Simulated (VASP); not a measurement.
Set up this calculation in VASP 6.6.1, as the native input.

| Property | Result |
| --- | --- |
| Task | single point |
| Functional | PBEsol |
| Potentials or basis | VASP PAW PBE potentials, release 64 (Al) |
| Cutoff | 500 eV |
| k mesh | 18 × 18 × 18 |
| Occupations | gaussian, width 0.1 eV |
| Spin | no spin polarisation |
| Dipole correction | no |
| Further INCAR settings | ALGO = Normal; EDIFF = 1e-06; NBANDS = 8 |

The structure of Al lies in POSCAR:

```
Al
1.0
    0.0000000000      2.0073809568      2.0073809568
    2.0073809568      0.0000000000      2.0073809568
    2.0073809568      2.0073809568      0.0000000000
Al
1
Direct
    0.0000000000      0.0000000000      0.0000000000
```

One way to write it, as run:

INCAR

```
PREC = Accurate ; ENCUT = 500
EDIFF = 1E-6 ; ISMEAR = 0
SIGMA = 0.1 ; LREAL = F
LASPH = T ; NELM = 120
ALGO = Normal ; ISIF = 2
LWAVE = F ; LCHARG = T
GGA = PS ; LELF = T
LVHAR = T ; NBANDS = 8
GGA_COMPAT = F
```

KPOINTS

```
regular mesh
0
Gamma
  18 18 18
```

Potentials or basis: VASP PAW PBE potentials, release 64 (Al).

The run is started by

```bash
$ cat potpaw_PBE.64/Al/POTCAR > POTCAR
$ mpirun -np 1 vasp_std > vasp.out
```

It gave:

The pressure is 0.1 GPa and the band gap on the k mesh is zero (an odd number of electrons rules out a gap without spin polarisation).

Caveat: the PAW data sets were made with another functional, which shifts forces and pressure a little.

Run time: 12 s on 1 thread of Intel Xeon 8481C, with other jobs on the host, peak memory 0.14 GiB.
